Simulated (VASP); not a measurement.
# SiMo5 (Cmmm) in VASP: a series of runs, part 2 of 2

VASP 6.6.1.

**3. Relaxation of cell and atoms, PBE**

This run uses another cell than the first one, of 16.68 Å³/atom.

Input file INCAR:

```
SYSTEM = SiMo5
PREC     = Accurate       ! precision mode
ENCUT    = 600            ! plane-wave cutoff, eV
EDIFF    = 1E-6           ! SCF threshold, eV
ISMEAR   = 0              ! smearing method
SIGMA    = 0.2            ! smearing width, eV
LREAL    = .False.        ! projectors in reciprocal space
LASPH    = .True.         ! aspherical terms in the spheres
NELM     = 100            ! most SCF steps
ALGO     = Fast           ! electronic algorithm
ISIF     = 3              ! what is computed and relaxed
LWAVE    = .False.        ! write WAVECAR
LCHARG   = .False.        ! write CHGCAR
GGA      = PE             ! functional
IBRION   = 2              ! ionic algorithm
NSW      = 36             ! ionic steps
EDIFFG   = -0.08          ! ionic threshold
```

Input file KPOINTS:

```
regular mesh
0
Gamma
  6 6 2
  0 0 0
```

Input file POSCAR:

```
SiMo5
1.0
    1.6100000000     -2.2750000000      0.0000000000
    1.6100000000      2.2750000000      0.0000000000
    0.0000000000      0.0000000000     13.6600000000
Si Mo
1 5
Direct
    0.0000000000      0.0000000000      0.0000000000
    0.0000000000      0.0000000000      0.6666700000
    0.5000000000      0.5000000000      0.8333300000
    0.5000000000      0.5000000000      0.5000000000
    0.5000000000      0.5000000000      0.1666700000
    0.0000000000      0.0000000000      0.3333300000
```

Potentials or basis: VASP PAW PBE potentials, release 64 (Si, Mo_sv).

The run is started by

```bash
> cat potpaw_PBE.64/Si/POTCAR potpaw_PBE.64/Mo_sv/POTCAR > POTCAR
> mpirun -np 1 vasp_std > vasp.out
```

OUTCAR:

```text
SYSTEM = SiMo5
   PREC = Accurate
   ENCUT = 600
   EDIFF = 1E-6
   ISMEAR = 0
   LREAL = .False.
   LASPH = .True.
   NELM = 100
   ISIF = 3
   GGA = PE
   IBRION = 2
   NSW = 36
   EDIFFG = -0.08

 ion  position               nearest neighbor table
   1  0.000  0.000  0.000-   3 2.79   5 2.79   3 2.79   5 2.79   3 3.22   5 3.22   3 3.22   5 3.22

   2  0.000  0.000  0.667-   3 2.79   3 2.79   4 2.79   4 2.79   3 3.22   3 3.22   4 3.22   4 3.22

   3  0.500  0.500  0.833-   2 2.79   2 2.79   1 2.79   1 2.79   2 3.22   2 3.22   1 3.22   1 3.22

   4  0.500  0.500  0.500-   2 2.79   6 2.79   2 2.79   6 2.79   2 3.22   6 3.22   2 3.22   6 3.22

   5  0.500  0.500  0.167-   6 2.79   6 2.79   1 2.79   1 2.79   6 3.22   6 3.22   1 3.22   1 3.22

   6  0.000  0.000  0.333-   5 2.79   5 2.79   4 2.79   4 2.79   5 3.22   5 3.22   4 3.22   4 3.22

  LATTYP: Found a base centered orthorhombic cell.
 ALAT       =     3.2200000000
 B/A-ratio  =     1.4130434783
 C/A-ratio  =     4.2422360248

  Lattice vectors:

 A1 = (   1.6100000000,  -2.2750000000,   0.0000000000)
 A2 = (   1.6100000000,   2.2750000000,   0.0000000000)
 A3 = (   0.0000000000,   0.0000000000,  13.6600000000)

Analysis of symmetry for initial positions (statically):
=====================================================================
 Subroutine PRICEL returns:
 Original cell was already a primitive cell.

 Routine SETGRP: Setting up the symmetry group for a
 base centered orthorhombic supercell.

 Subroutine GETGRP returns: Found  8 space group operations
 (whereof  8 operations were pure point group operations)
 out of a pool of  8 trial point group operations.

The static configuration has the point symmetry D_2h.

Analysis of symmetry for dynamics (positions and initial velocities):
=====================================================================
 Subroutine PRICEL returns:
 Original cell was already a primitive cell.

 Routine SETGRP: Setting up the symmetry group for a
 base centered orthorhombic supercell.

 Subroutine GETGRP returns: Found  8 space group operations
 (whereof  8 operations were pure point group operations)
 out of a pool of  8 trial point group operations.

The dynamic configuration has the point symmetry D_2h.

 Subroutine INISYM returns: Found  8 space group operations
 (whereof  8 operations are pure point group operations),
 and found     1 'primitive' translations

----------------------------------------------------------------------------------------

                                     Primitive cell

  volume of cell :     100.0663

  direct lattice vectors                    reciprocal lattice vectors
     1.610000000 -2.275000000  0.000000000     0.310559006 -0.219780220  0.000000000
     1.610000000  2.275000000  0.000000000     0.310559006  0.219780220  0.000000000
     0.000000000  0.000000000 13.660000000     0.000000000  0.000000000  0.073206442

  length of vectors
     2.787063867  2.787063867 13.660000000     0.380460565  0.380460565  0.073206442

  position of ions in fractional coordinates (direct lattice)
     0.000000000  0.000000000  0.000000000
     0.000000000  0.000000000  0.666670000
     0.500000000  0.500000000  0.833330000
     0.500000000  0.500000000  0.500000000
     0.500000000  0.500000000  0.166670000
[... 78 lines left out ...]
   LSORBIT =      F    spin-orbit coupling
   LASPH  =      T    aspherical Exc in radial PAW
   ENCUT  =  600.0 eV  44.10 Ry    6.64 a.u.   5.57  5.57 27.28*2*pi/ulx,y,z
   NELM   =    100;   NELMIN=  2; NELMDL= -5     # of ELM steps
   EDIFF  = 0.1E-05   stopping-criterion for ELM
   LREAL  =      F    real-space projection
   EDIFFG = -.8E-01   stopping-criterion for IOM
   NSW    =     36    number of steps for IOM
   IBRION =      2    ionic relax: 0-MD 1-quasi-New 2-CG
   NFREE  =      1    steps in history (QN), initial steepest desc. (CG)
   ISIF   =      3    stress and relaxation
   ISYM   =      2    0-nonsym 1-usesym 2-fastsym
   POTIM  = 0.5000    time-step for ionic-motion
   TEBEG  =    0.0;   TEEND  =   0.0 temperature during run
   PSTRESS=    0.0 pullay stress
   NELECT =      74.0000    total number of electrons
   NUPDOWN=      -1.0000    fix difference up-down
   EMIN   =  10.00;   EMAX   =-10.00  energy-range for DOS
   EFERMI =   0.00;   METHOD = LEGACY
   ISMEAR =     0;   SIGMA  =   0.20  broadening in eV -4-tet -1-fermi 0-gaus
   EFERMI_NEDOS =   21; number of points for ismear=-14 and -15
   IALGO  =     68    algorithm
   IMIX   =      4    mixing-type and parameters
     AMIX     =   0.40;   BMIX     =  1.00
     AMIX_MAG =   1.60;   BMIX_MAG =  1.00
  volume/ion in A,a.u.               =      16.68       112.55
  Fermi-wavevector in a.u.,A,eV,Ry     =   1.480435  2.797617 29.819732  2.191688
  Thomas-Fermi vector in A             =   2.594470
   LORBIT       =      0    0 simple, 1 ext, 2 COOP (PROOUT), +10 PAW based schemes
   GGA     = PE    functional components
   LHFCALC =     F    Hartree Fock is set to
   AEXX    =    0.0000 exact exchange contribution
   IVDW    =     0    specifies the selected vdW correction
   LEPSILON=     F    determine dielectric tensor
   LRPA    =     F    only Hartree local field effects (RPA)
 conjugate gradient relaxation of ions
 non-spin polarized calculation
 RMM-DIIS sequential band-by-band and
 Gauss-broadening in eV      SIGMA  =   0.20
  energy-cutoff  :      600.00
  volume of cell :      100.07
 maximum number of plane-waves:      3380
 NGX is ok and might be reduce to    24

--------------------------------------- Ionic step        1  -------------------------------------------

 number of electron      73.9999993 magnetization

 Free energy of the ion-electron system (eV)
  ---------------------------------------------------
  ext. energy  EPLUGINS =         0.00000000
  ---------------------------------------------------
  free energy    TOTEN  =       -59.69741313 eV

  energy without entropy =      -59.61205890  energy(sigma->0) =      -59.65473601

------------------------ aborting loop because EDIFF is reached ----------------------------------------

  FORCE on cell =-STRESS in cart. coord.  units (eV):
  Direction    XX          YY          ZZ          XY          YZ          ZX
  --------------------------------------------------------------------------------------
  -------------------------------------------------------------------------------------
  Total       -8.4468592     -8.0692796    -12.4595206      0.0000000      0.0000000      0.0000000
  in kB     -135.2439553   -129.1984706   -199.4912925      0.0000000      0.0000000      0.0000000
  external PRESSURE =    -154.6445728 kB  Pullay stress =       0.0000000 kB
[... 101 lines left out ...]
  FREE ENERGIE OF THE ION-ELECTRON SYSTEM (eV)
  ---------------------------------------------------
  free  energy   TOTEN  =       -60.1227648689 eV

  energy  without entropy=      -60.0422592576  energy(sigma->0) =      -60.08251206

[... ionic steps 4 to 9 ...]

--------------------------------------- Ionic step       10  -------------------------------------------

 number of electron      74.0000004 magnetization

------------------------ aborting loop because EDIFF is reached ----------------------------------------
[... 75 lines left out ...]
--------------------------------------- Ionic step       12  -------------------------------------------

 number of electron      74.0000003 magnetization

 Free energy of the ion-electron system (eV)
  ---------------------------------------------------
  ext. energy  EPLUGINS =         0.00000000
  ---------------------------------------------------
  free energy    TOTEN  =       -60.36310107 eV

  energy without entropy =      -60.28935245  energy(sigma->0) =      -60.32622676

 E-fermi :  12.2928     XC(G=0): -13.0832

 val. band max:       12.2817511776   @ k =   0.5000   0.1667   0.0000
 cond. band min:      12.3294871770   @ k =  -0.3333   0.3333   0.5000
 fundamental gap:      0.0477359993
 Fermi energy:        12.2928426999

 k-point     1 :       0.0000    0.0000    0.0000
  band No.  band energies     occupation
      1     -48.9371      2.00000
      2     -48.8938      2.00000
      3     -48.8309      2.00000
      4     -48.7711      2.00000
      5     -48.7218      2.00000
      6     -23.5033      2.00000
[... 1117 lines left out ...]
     43      14.7796      0.00000
     44      14.8290      0.00000

 [... further k-points ...]

------------------------ aborting loop because EDIFF is reached ----------------------------------------

  FORCE on cell =-STRESS in cart. coord.  units (eV):
  Direction    XX          YY          ZZ          XY          YZ          ZX
  --------------------------------------------------------------------------------------
  -------------------------------------------------------------------------------------
  Total       -0.1879910      0.0087987     -0.1183134      0.0000000      0.0000000      0.0000000
  in kB       -3.2745815      0.1532630     -2.0608791      0.0000000      0.0000000      0.0000000
  external PRESSURE =      -1.7273992 kB  Pullay stress =       0.0000000 kB
[... 21 lines left out ...]
  FREE ENERGIE OF THE ION-ELECTRON SYSTEM (eV)
  ---------------------------------------------------
  free  energy   TOTEN  =       -60.3631010674 eV

  energy  without entropy=      -60.2893524486  energy(sigma->0) =      -60.32622676

 reached required accuracy - stopping structural energy minimisation
```

It took 10 min on 1 thread of Intel Xeon 6975P-C (Granite Rapids), shared host; peak memory 0.31 GiB.

Results:

| Item | Value |
| --- | --- |
| Free energy | -60.3631 eV |
| Relaxed volume | 15.33 Å³/atom |
| Relaxed cell | a = 2.744 Å, b = 2.744 Å, c = 12.916 Å, α = 90.00°, β = 90.00°, γ = 108.93° |
| Space group after relaxing (to 0.1 Å) | Cmmm (No. 65) |
| Energy gained by relaxing | 110.9 meV/atom |
| Ionic steps | 12 |
| Pressure after relaxing | -0.2 GPa |
| Largest force after relaxing | 0.056 eV/Å |
| Band gap on the k mesh | zero (bands 37 and 38 overlap by 1.92 eV) |

Forces on the atoms (eV/Å):
```
Si   0.000  0.000  0.000
Mo   0.000  0.000  0.022
Mo   0.000  0.000 -0.056
Mo   0.000  0.000  0.000
Mo   0.000  0.000  0.056
Mo   0.000  0.000 -0.022
```

The path:
| step | energy change (eV) | largest force (eV/Å) | pressure (GPa) | volume (Å³) |
| --- | --- | --- | --- | --- |
| 1 | 0.0000 | 0.6449 | -15.46 | 100.07 |
| 2 | 1.6498 | 2.2734 | 56.53 | 78.48 |
| 3 | -0.4254 | 1.1523 | -0.14 | 92.70 |
| 4 | -0.4269 | 1.1788 | 0.80 | 92.34 |
| 5 | -0.5553 | 0.8099 | 0.80 | 92.03 |
| 6 | -0.6086 | 0.6110 | 1.63 | 91.60 |
| 7 | -0.6319 | 0.2718 | -4.26 | 93.66 |
| 8 | -0.6403 | 0.3776 | -2.35 | 92.95 |
| 9 | -0.6569 | 0.0969 | 2.33 | 91.02 |
| 10 | -0.6642 | 0.1053 | 0.58 | 91.70 |
| 11 | -0.6650 | 0.0348 | -0.71 | 92.17 |
| 12 | -0.6657 | 0.0559 | -0.17 | 91.98 |

Final structure:
```
Si Mo
1.0
     1.59466   -2.23294    0.00000
     1.59466    2.23294    0.00000
     0.00000    0.00000   12.91568
Si Mo
1 5
Direct
  0.00000 0.00000 0.00000
  0.00000 0.00000 0.67278
  0.50000 0.50000 0.84585
  0.50000 0.50000 0.50000
  0.50000 0.50000 0.15415
  0.00000 0.00000 0.32722
```

Caveat: the k points lie up to 0.40 Å⁻¹ apart in the final cell, too coarse for converged energies and pressures of a metal; the relaxation stopped at a loose force limit of 0.08 eV/Å, so its end isn't a converged minimum.

The gap in the log of VASP goes by the Fermi energy; the results here count the filled bands.